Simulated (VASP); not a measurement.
A run of VASP 6.6.1:

The input INCAR:

```
SYSTEM = BeAl4Tl2
ALGO = Normal
EDIFF = 1E-6
ENCUT = 600
GGA = PE
GGA_COMPAT = .False.
ISIF = 2
ISMEAR = 0
LASPH = .True.
LCHARG = .False.
LREAL = .False.
LWAVE = .False.
NBANDS = 29
NELM = 120
PREC = Accurate
SIGMA = 0.2
```

The input KPOINTS:

```
k-points
0
Gamma
  4 4 2
  0 0 0
```

The input POSCAR:

```
BeAl4Tl2
1.0
    4.0586493314      0.0000000000      0.0000000000
    0.0000000000      4.0586493314      0.0000000000
    0.0000000000      0.0000000000      8.4851494818
Be Al Tl
1 4 2
Direct
    0.5000000000      0.5000000000      0.0000000000
    0.5000000000      0.0000000000      0.2380078879
    0.0000000000      0.5000000000      0.7619921121
    0.5000000000      0.5000000000      0.5000000000
    0.0000000000      0.0000000000      0.5000000000
    0.5000000000      0.0000000000      0.8246644001
    0.0000000000      0.5000000000      0.1753355999
```

Potentials or basis: VASP PAW PBE potentials, release 64 (Be, Al, Tl_d).

Run with:

```sh
$ cat potpaw_PBE.64/Be/POTCAR potpaw_PBE.64/Al/POTCAR potpaw_PBE.64/Tl_d/POTCAR > POTCAR
$ mpirun -np 1 vasp_std > vasp.out
```

Hardware: 1 thread of AMD EPYC (Zen 3), on a shared host.

**Question.** Estimate the wall time of this run.

**Answer.** Wall time 60 s on 1 thread of AMD EPYC (Zen 3) (shared host), peak memory 0.24 GiB. Counts: scf iterations 13, k points 12.
